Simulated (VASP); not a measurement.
Runs of VASP 6.6.1 on TiAl. The structure is that of space group P-6m2 (No. 187), or close to it. The cells are those of the table. 

```tsv
spin	fixed moment (μB)	cell	pressure (GPa)	moment (μB)
collinear	0.125	a = 2.849, b = 2.849, c = 4.650 Å, angles 90.0, 90.0, 120.0°, 2 atoms	(a)	0.12
collinear	0.5	a = 2.695, b = 2.695, c = 4.399 Å, angles 90.0, 90.0, 120.0°, 2 atoms	19.5	0.50
off	-	a = 2.774, b = 2.774, c = 4.528 Å, angles 90.0, 90.0, 120.0°, 2 atoms	5.3	-
collinear	0.5	a = 2.774, b = 2.774, c = 4.528 Å, angles 90.0, 90.0, 120.0°, 2 atoms	5.5	0.50
collinear	0.5	a = 2.849, b = 2.849, c = 4.650 Å, angles 90.0, 90.0, 120.0°, 2 atoms	(b)	0.50
```

Alike in all rows: task single point; level LDA; potentials or basis VASP PAW LDA potentials, release 64 (Ti_sv, Al); k mesh 21 × 21 × 12; cutoff (eV) 520; smearing gaussian 0.15 eV.

Question: Estimate the missing entries.

Answer: (a) -4.2; (b) -4.0.

Caveats: the total moment is fixed, so each spin has its own Fermi level and the state may be an excited one (at least some runs); the cell stands under pressure (at least some runs); the cell stands under tension (at least some runs).

Time and hardware: 5 timed runs behind this (LDA single point; inputs of 2 atoms) took 2 to 6.3 min of wall time each (median 5 min), on one MPI rank of various Intel Xeon processors. Launch command: `mpirun -np 1 vasp_std > vasp.out`. The hosts were shared with other jobs, which can slow a run.
